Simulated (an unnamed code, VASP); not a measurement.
**C: VASP beside the unnamed code**

```
CELL_PARAMETERS angstrom
2.48363 0.00000 0.00000
-1.24182 2.15089 0.00000
0.00000 0.00000 4.19792
ATOMIC_POSITIONS crystal
C 0.33333 0.66667 0.99978
C 0.66667 0.33333 0.49978
C 0.33333 0.66667 0.37422
C 0.66667 0.33333 0.87422
```

Change from the starting cell: strained cell.

Alike in both runs: functional LDA; k mesh 9 × 9 × 6; occupations gaussian, width 0.02 eV; no spin polarisation.

The unnamed code relaxed the structure, and its values are those at the end. VASP's run is a single point on that final structure, the one shown.

|  | VASP | unnamed code |
| --- | --- | --- |
| version | VASP 6.6.1 | unnamed code |
| potentials or method | VASP PAW LDA potentials, release 64 (C_h), cutoff 910 eV | scalar-relativistic, plane waves, PAW |
| valence electrons in the cell | 16 | 16 |

VASP gave:

| Item | Value |
| --- | --- |
| gap on the k mesh at the Fermi level (eV) | 3.06 |
| least direct gap on the mesh (eV) | 4.91 |

Task: Estimate the unnamed code's values.

Result: gap on the k mesh at the Fermi level (eV): 3.08; least direct gap on the mesh (eV): 4.90.

LDA's correlation is that of Perdew and Zunger in VASP and of Perdew and Wang (1992) in the unnamed code. The unnamed code's warnings: stress scf threshold loose.

Noted on VASP's run: the cutoff is short for stress, so the pressure is rough.

How long it took:

- unnamed code: 0.99 s of wall time on 4 threads of an Intel Xeon Platinum 8488C (Sapphire Rapids), started by `dft run input.yaml --threads 4 --pin off --max-ram 10240MiB --backend cpu --events-out ev --progress --plain --runs-dir out`.

Each run was timed once on a host shared with other jobs, which can slow it. The unnamed code's time covers its whole relaxation, of 4 steps. The unnamed code was a development build.
